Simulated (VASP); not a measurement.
# YRe3 (Pm-3m) in VASP: a series of runs

Runs on YRe3. Level: PBE. Tasks: single point.

Program: VASP 6.6.1. These are calculated values, not measurements. Logs are shortened: lines on timing, memory, paths and dates and some standing lists are left out, and cuts for length are marked.

## 1. The cell of the first run

It takes space group Pm-3m (No. 221, cubic). The conventional cell has a = 4.208 Å, b = 4.208 Å, c = 4.208 Å, α = 90.00°, β = 90.00°, γ = 90.00°. Within 3.9 Å of Y (site symmetry m-3m) lie 12 Re at 2.98 Å. Re (site symmetry 4/mmm) has 4 Y at 2.98 Å and 8 Re at 2.98 Å within 3.9 Å.

## 2. Single point, PBE (18.63 Å³/atom)

File INCAR:

```
PREC = Accurate ; ENCUT = 600
EDIFF = 1E-6 ; ISMEAR = 0
SIGMA = 0.05 ; LREAL = F
LASPH = T ; NELM = 120
ALGO = Normal ; ISIF = 2
LWAVE = F ; LCHARG = F
GGA = PE ; NBANDS = 24
GGA_COMPAT = F
```

File KPOINTS:

```
regular mesh
0
Gamma
  8 8 8
```

File POSCAR:

```
YRe3
1.0
    4.2082085475      0.0000000000      0.0000000000
    0.0000000000      4.2082085475      0.0000000000
    0.0000000000      0.0000000000      4.2082085475
Y Re
1 3
Direct
    0.0000000000      0.0000000000      0.0000000000
    0.0000000000      0.5000000000      0.5000000000
    0.5000000000      0.5000000000      0.0000000000
    0.5000000000      0.0000000000      0.5000000000
```

Potentials or basis: VASP PAW PBE potentials, release 64 (Y_sv, Re).

Command:

```console
cat potpaw_PBE.64/Y_sv/POTCAR potpaw_PBE.64/Re/POTCAR > POTCAR
mpirun -np 1 vasp_std > vasp.out
```

OUTCAR:

```text
PREC = Accurate
   ENCUT = 600
   EDIFF = 1E-6
   ISMEAR = 0
   LREAL = F
   LASPH = T
   NELM = 120
   ISIF = 2
   GGA = PE

 ion  position               nearest neighbor table
   1  0.000  0.000  0.000-   2 2.98   3 2.98   4 2.98   2 2.98   4 2.98   2 2.98   3 2.98   2 2.98
                             3 2.98   4 2.98   4 2.98   3 2.98
   2  0.000  0.500  0.500-   1 2.98   3 2.98   4 2.98   1 2.98   3 2.98   1 2.98   4 2.98   1 2.98
                             3 2.98   4 2.98   3 2.98   4 2.98
   3  0.500  0.500  0.000-   1 2.98   2 2.98   4 2.98   2 2.98   4 2.98   1 2.98   4 2.98   4 2.98
                             1 2.98   2 2.98   2 2.98   1 2.98
   4  0.500  0.000  0.500-   1 2.98   2 2.98   3 2.98   1 2.98   3 2.98   2 2.98   3 2.98   3 2.98
                             1 2.98   2 2.98   1 2.98   2 2.98

  LATTYP: Found a simple cubic cell.
 ALAT       =     4.2082085475

  Lattice vectors:

 A1 = (   4.2082085475,   0.0000000000,   0.0000000000)
 A2 = (   0.0000000000,   4.2082085475,   0.0000000000)
 A3 = (   0.0000000000,   0.0000000000,   4.2082085475)

Analysis of symmetry for initial positions (statically):
=====================================================================
 Subroutine PRICEL returns:
 Original cell was already a primitive cell.

 Routine SETGRP: Setting up the symmetry group for a
 simple cubic supercell.

 Subroutine GETGRP returns: Found 48 space group operations
 (whereof 48 operations were pure point group operations)
 out of a pool of 48 trial point group operations.

The static configuration has the point symmetry O_h .

Analysis of symmetry for dynamics (positions and initial velocities):
=====================================================================
 Subroutine PRICEL returns:
 Original cell was already a primitive cell.

 Routine SETGRP: Setting up the symmetry group for a
 simple cubic supercell.

 Subroutine GETGRP returns: Found 48 space group operations
 (whereof 48 operations were pure point group operations)
 out of a pool of 48 trial point group operations.

The dynamic configuration has the point symmetry O_h .

 Subroutine INISYM returns: Found 48 space group operations
 (whereof 48 operations are pure point group operations),
 and found     1 'primitive' translations

----------------------------------------------------------------------------------------

                                     Primitive cell

  volume of cell :      74.5232

  direct lattice vectors                    reciprocal lattice vectors
     4.208208547  0.000000000  0.000000000     0.237630809  0.000000000  0.000000000
     0.000000000  4.208208547  0.000000000     0.000000000  0.237630809  0.000000000
     0.000000000  0.000000000  4.208208547     0.000000000  0.000000000  0.237630809

  length of vectors
     4.208208547  4.208208547  4.208208547     0.237630809  0.237630809  0.237630809

  position of ions in fractional coordinates (direct lattice)
     0.000000000  0.000000000  0.000000000
     0.000000000  0.500000000  0.500000000
     0.500000000  0.500000000  0.000000000
     0.500000000  0.000000000  0.500000000

  ion indices of the primitive-cell ions
   primitive index   ion index
                 1           1
                 2           2
                 3           3
                 4           4

----------------------------------------------------------------------------------------

 KPOINTS: regular mesh

Automatic generation of k-mesh.
 Grid dimensions read from file:
 generate k-points for:    8    8    8

 Generating k-lattice:

  Cartesian coordinates                     Fractional coordinates (reciprocal lattice)
     0.029703851  0.000000000  0.000000000     0.125000000  0.000000000  0.000000000
     0.000000000  0.029703851  0.000000000     0.000000000  0.125000000  0.000000000
     0.000000000  0.000000000  0.029703851     0.000000000  0.000000000  0.125000000

  Length of vectors
     0.029703851  0.029703851  0.029703851

  Shift w.r.t. Gamma in fractional coordinates (k-lattice)
     0.000000000  0.000000000  0.000000000

 Subroutine IBZKPT returns following result:
 ===========================================

 Found     35 irreducible k-points:

 Following reciprocal coordinates:
            Coordinates               Weight
  0.000000  0.000000  0.000000      1.000000
  0.125000  0.000000  0.000000      6.000000
  0.250000  0.000000  0.000000      6.000000
  0.375000  0.000000  0.000000      6.000000
  0.500000  0.000000  0.000000      3.000000
  0.125000  0.125000  0.000000     12.000000
[... 16 lines left out ...]
  0.375000  0.375000  0.125000     24.000000
  0.500000  0.375000  0.125000     24.000000
 [... further k-points ...]
   k-points           NKPTS =     35   k-points in BZ     NKDIM =     35   number of bands    NBANDS=     24
   number of dos      NEDOS =    301   number of ions     NIONS =      4
   total plane-waves  NPLWV =  46656
   dimension x,y,z NGX =    36 NGY =   36 NGZ =   36
   dimension x,y,z NGXF=    72 NGYF=   72 NGZF=   72
   ions per type =               1   3
   NGX,Y,Z   is equivalent  to a cutoff of  14.22, 14.22, 14.22 a.u.
   NGXF,Y,Z  is equivalent  to a cutoff of  28.44, 28.44, 28.44 a.u.
 SYSTEM =  unknown system
   PREC   = accura    normal or accurate (medium, high low for compatibility)
   ISTART =      0    job   : 0-new  1-cont  2-samecut
   ICHARG =      2    charge: 1-file 2-atom 10-const
   ISPIN  =      1    spin polarized calculation?
   LNONCOLLINEAR =      F non collinear calculations
   LSORBIT =      F    spin-orbit coupling
   LASPH  =      T    aspherical Exc in radial PAW
   ENCUT  =  600.0 eV  44.10 Ry    6.64 a.u.   8.40  8.40  8.40*2*pi/ulx,y,z
   NELM   =    120;   NELMIN=  2; NELMDL= -5     # of ELM steps
   EDIFF  = 0.1E-05   stopping-criterion for ELM
   LREAL  =      F    real-space projection
   EDIFFG = 0.1E-04   stopping-criterion for IOM
   NSW    =      0    number of steps for IOM
   IBRION =     -1    ionic relax: 0-MD 1-quasi-New 2-CG
   NFREE  =      0    steps in history (QN), initial steepest desc. (CG)
   ISIF   =      2    stress and relaxation
   ISYM   =      2    0-nonsym 1-usesym 2-fastsym
   POTIM  = 0.5000    time-step for ionic-motion
   TEBEG  =    0.0;   TEEND  =   0.0 temperature during run
   PSTRESS=    0.0 pullay stress
   NELECT =      32.0000    total number of electrons
   NUPDOWN=      -1.0000    fix difference up-down
   EMIN   =  10.00;   EMAX   =-10.00  energy-range for DOS
   EFERMI =   0.00;   METHOD = LEGACY
   ISMEAR =     0;   SIGMA  =   0.05  broadening in eV -4-tet -1-fermi 0-gaus
   EFERMI_NEDOS =   21; number of points for ismear=-14 and -15
   IALGO  =     38    algorithm
   IMIX   =      4    mixing-type and parameters
     AMIX     =   0.40;   BMIX     =  1.00
     AMIX_MAG =   1.60;   BMIX_MAG =  1.00
  volume/ion in A,a.u.               =      18.63       125.73
  Fermi-wavevector in a.u.,A,eV,Ry     =   1.235078  2.333958 20.754553  1.525417
  Thomas-Fermi vector in A             =   2.369742
   LORBIT       =      0    0 simple, 1 ext, 2 COOP (PROOUT), +10 PAW based schemes
   GGA     = PE    functional components
   LHFCALC =     F    Hartree Fock is set to
   AEXX    =    0.0000 exact exchange contribution
   IVDW    =     0    specifies the selected vdW correction
   LEPSILON=     F    determine dielectric tensor
   LRPA    =     F    only Hartree local field effects (RPA)
 non-spin polarized calculation
 Gauss-broadening in eV      SIGMA  =   0.05
  energy-cutoff  :      600.00
  volume of cell :       74.52
 maximum number of plane-waves:      2517
 NGX is ok and might be reduce to    36

 number of electron      32.0000000 magnetization

 Free energy of the ion-electron system (eV)
  ---------------------------------------------------
  ext. energy  EPLUGINS =         0.00000000
  ---------------------------------------------------
  free energy    TOTEN  =       -40.64002174 eV

  energy without entropy =      -40.63306494  energy(sigma->0) =      -40.63654334

 E-fermi :   5.4359     XC(G=0): -12.2824

 val. band max:        5.4281837162   @ k =   0.5000   0.3750   0.3750
 cond. band min:       5.4604341926   @ k =   0.5000   0.5000   0.0000
 fundamental gap:      0.0322504764
 Fermi energy:         5.4359002233

 k-point     1 :       0.0000    0.0000    0.0000
  band No.  band energies     occupation
      1     -35.2549      2.00000
      2     -15.4097      2.00000
      3     -15.4097      2.00000
      4     -15.4097      2.00000
      5      -2.2040      2.00000
      6       0.9613      2.00000
[... 16 lines left out ...]
     23       8.8563      0.00000
     24      11.2421      0.00000

 k-point     2 :       0.1250    0.0000    0.0000
  band No.  band energies     occupation
      1     -35.2538      2.00000
      2     -15.4321      2.00000
      3     -15.4132      2.00000
      4     -15.4132      2.00000
      5      -2.0021      2.00000
      6       1.0621      2.00000
[... 16 lines left out ...]
     23       9.6571      0.00000
     24      11.1127      0.00000

 k-point     3 :       0.2500    0.0000    0.0000
  band No.  band energies     occupation
      1     -35.2512      2.00000
      2     -15.4853      2.00000
      3     -15.4214      2.00000
      4     -15.4214      2.00000
      5      -1.4262      2.00000
      6       1.2454      2.00000
[... 16 lines left out ...]
     23       9.5843      0.00000
     24      10.8208      0.00000
[... 514 lines left out ...]
 k-point    23 :       0.3750    0.3750    0.1250
  band No.  band energies     occupation
      1     -35.2454      2.00000
      2     -15.5134      2.00000
      3     -15.4956      2.00000
      4     -15.4507      2.00000
      5       0.5793      2.00000
      6       1.8427      2.00000
[... 16 lines left out ...]
     23       9.5280      0.00000
     24       9.8881      0.00000

 k-point    24 :       0.5000    0.3750    0.1250
  band No.  band energies     occupation
      1     -35.2449      2.00000
      2     -15.5155      2.00000
      3     -15.4998      2.00000
      4     -15.4529      2.00000
      5       1.0150      2.00000
      6       1.5023      2.00000
[... 16 lines left out ...]
     23       9.6971      0.00000
     24       9.7898      0.00000

 [... further k-points ...]
[... 5 lines left out ...]
  --------------------------------------------------------------------------------------
  -------------------------------------------------------------------------------------
  Total       -5.8553351     -5.8553351     -5.8553351      0.0000000      0.0000000     -0.0000000
  in kB     -125.8840125   -125.8840125   -125.8840125      0.0000000      0.0000000     -0.0000000
  external PRESSURE =    -125.8840125 kB  Pullay stress =       0.0000000 kB

 VOLUME and BASIS-vectors are now :
 -----------------------------------------------------------------------------
  energy-cutoff  :      600.00
  volume of cell :       74.52
      direct lattice vectors                 reciprocal lattice vectors
     4.208208547  0.000000000  0.000000000     0.237630809  0.000000000  0.000000000
     0.000000000  4.208208547  0.000000000     0.000000000  0.237630809  0.000000000
     0.000000000  0.000000000  4.208208547     0.000000000  0.000000000  0.237630809

 POSITION                                       TOTAL-FORCE (eV/Angst)
 -----------------------------------------------------------------------------------
      0.00000      0.00000      0.00000         0.000000      0.000000      0.000000
      0.00000      2.10410      2.10410         0.000000      0.000000      0.000000
      2.10410      2.10410      0.00000         0.000000      0.000000      0.000000
      2.10410      0.00000      2.10410         0.000000      0.000000      0.000000
 -----------------------------------------------------------------------------------
    total drift:                                0.000000      0.000000      0.000000

  FREE ENERGIE OF THE ION-ELECTRON SYSTEM (eV)
  ---------------------------------------------------
  free  energy   TOTEN  =       -40.6400217375 eV

  energy  without entropy=      -40.6330649377  energy(sigma->0) =      -40.63654334
```

It took 56 s on 1 thread of Intel Xeon 8481C, shared host; peak memory 0.26 GiB.

What came out:

```
Free energy            : -40.6400 eV
Pressure               : -12.6 GPa
Band gap on the k mesh : zero (bands 16 and 17 overlap by 1.82 eV)
```

Levels at points of the mesh, in eV from the Fermi level:
```
           k point  band 12  band 13  band 14  band 15  band 16  band 17  band 18  band 19  band 20  band 21
(0.00, 0.00, 0.00)    -0.49    -0.49    -0.49     1.58     1.58     2.85     3.11     3.11     3.11     3.42
(0.50, 0.00, 0.00)    -1.79    -1.61    -1.61    -0.60    -0.23     0.24     0.56     0.56     1.90     3.17
(0.50, 0.50, 0.00)    -1.56    -1.56    -1.51    -1.36    -0.26    -0.07     0.02     0.02     0.88     0.98
(0.50, 0.50, 0.50)    -0.63    -0.63    -0.63     0.07     0.07     0.10     1.51     1.51     1.51     2.90
```

Caveat: the cell stands under tension; spin-orbit coupling is left out, which moves the levels of the heavy elements.

(Part 1 of 2 ends here.)

The gap in the log of VASP goes by the Fermi energy; the results here count the filled bands.